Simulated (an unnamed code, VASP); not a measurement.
# Cu: VASP beside the unnamed code

The input INCAR:

```
PREC = Accurate ; ENCUT = 600
EDIFF = 1E-7 ; ISMEAR = -1
SIGMA = 0.1 ; LREAL = F
LASPH = T ; NELM = 80
ALGO = Normal ; ISIF = 3
LWAVE = F ; LCHARG = F
GGA = PE ; IBRION = 2
NSW = 80 ; EDIFFG = -0.01
```

Contents of KPOINTS:

```
Automatic mesh
0
Gamma
  9 9 13
```

The input POSCAR:

```
Cu
1.0
    4.0562702462      0.0000000000      0.0000000000
   -2.0281351231      3.5128330778      0.0000000000
    0.0000000000      0.0000000000      2.4864936609
Cu
3
Direct
    0.0000000000      0.0000000000      0.0000000000
    0.3333333333      0.6666666667      0.5000000000
    0.6666666667      0.3333333333      0.5000000000
```

Input for the unnamed code:

```yaml
crystal:
  lattice:
    - [4.0562702462, 0.0, 0.0]
    - [-2.0281351231, 3.5128330778, 0.0]
    - [0.0, 0.0, 2.4864936609]
  atoms:
    - { symbol: Cu, position: [0.0, 0.0, 0.0] }
    - { symbol: Cu, position: [0.3333333333, 0.6666666667, 0.5] }
    - { symbol: Cu, position: [0.6666666667, 0.3333333333, 0.5] }
hamiltonian:
  xc: pbe
  pseudopotentials:
    kind: paw
    paw:
      Cu: "pseudopotentials/Cu.paw"
basis:
  ecutwfc: 420
  fft_grid_basis: typed
kpoints:
  mp_grid: { grid: [9, 9, 13], shift: [0, 0, 0] }
magnetization:
  spin_polarized: false
scf:
  occupations: { method: fermi_dirac, width: 0.1 }
relax:
  max_steps: 60
  f_tol: 0.01
  cell: {}
```

Alike in both runs: task relaxation of cell and atoms; functional PBE; k mesh 9 × 9 × 13; occupations fermi-dirac, width 0.1 eV; no spin polarisation.

```csv
,VASP,unnamed code
version,VASP 6.6.1,unnamed code
potentials or method,"VASP PAW PBE potentials, release 64 (Cu)","plane waves (420 eV) with PAW, scalar-relativistic"
plane-wave cutoff (eV),600,420
valence electrons in the cell,33,57
```

```csv
,VASP,unnamed code,unnamed code less VASP
relaxed volume (Å³/atom),12.24,12.18,-0.061
relaxed length of the cell vector where the two differ most in proportion (Å),4.134,4.126,-0.0078
```

VASP's potentials hold 33 valence electrons a cell and the unnamed code's 57, so a difference there can come from the potentials and not from the codes.
